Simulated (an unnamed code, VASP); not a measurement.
# TiAl: VASP beside the unnamed code

The input INCAR:

```
SYSTEM = TiAl
PREC = Accurate
ENCUT = 520
EDIFF = 1E-7
ISMEAR = 0
SIGMA = 0.15
LREAL = .False.
LASPH = .True.
NELM = 80
ALGO = Fast
ISIF = 2
LWAVE = .False.
LCHARG = .False.
GGA = PS
NBANDS = 14
```

The input KPOINTS:

```
Automatic mesh
0
Gamma
  24 24 14
  0 0 0
```

File POSCAR:

```
TiAl
1.0
    3.0756469875      0.0000000000      0.0000000000
   -1.5378234937      2.6635884242      0.0000000000
    0.0000000000      0.0000000000      4.6199447394
Ti Al
1 1
Direct
    0.0000000000      0.0000000000      0.0000000000
    0.3333333333      0.6666666667      0.5000000000
```

Input for the unnamed code:

```yaml
crystal:
  lattice:
    - [3.0756469875, 0.0, 0.0]
    - [-1.5378234937, 2.6635884242, 0.0]
    - [0.0, 0.0, 4.6199447394]
  atoms:
    - { symbol: Ti, position: [0.0, 0.0, 0.0] }
    - { symbol: Al, position: [0.3333333333, 0.6666666667, 0.5] }
basis:
  ecutwfc: 420
kpoints:
  mp_grid: { grid: [24, 24, 14] }
hamiltonian:
  xc: pbesol
scf:
  occupations: { method: gaussian, width: 0.15 }
output:
  forces: true
  stress: true
  eigenvalues: true
```

Change from the starting cell: strain +0.080 along x and y, +0.000 along z, atoms carried along.

Alike in both runs: task single point; functional PBEsol; k mesh 24 × 24 × 14; occupations gaussian, width 0.15 eV; no spin polarisation.

```csv
,VASP,unnamed code
version,VASP 6.6.1,unnamed code
potentials or method,"VASP PAW PBE potentials, release 64 (Ti_sv, Al)","scalar-relativistic, plane waves, PAW"
plane-wave cutoff (eV),520,420
valence electrons in the cell,15,15
```

|  | VASP | unnamed code | unnamed code less VASP |
| --- | --- | --- | --- |
| gap on the k mesh at the Fermi level (eV) | none | none | - |
| pressure (GPa) | -12.0 | -12.0 | -0.03 |
| traceless stress, the component that is largest in VASP (GPa) | 3.11 | 3.08 | -0.030 |

VASP's potentials were made for PBE, not for PBEsol. A gap of «none» marks a metal or a gap that the smearing closes. With one functional, cell and mesh, what is left measures potentials, basis and numerics.

How long it took:

|  | VASP | unnamed code |
| --- | --- | --- |
| wall time | not given | 4.3 s |
| run on | 1 core | 2 threads |
| processor | Intel Xeon 8259CL | Intel Xeon 6975P-C (Granite Rapids) |
| launch command | `mpirun -np 1 vasp_std > vasp.out` | `dft run input.yaml --threads 2 --pin off --max-ram 5120MiB --backend cpu --events-out ev --progress --plain --runs-dir out` |

Each run was timed once on a shared host, so it is rough. A run may also have computed things that aren't shown. The unnamed code was a development build.
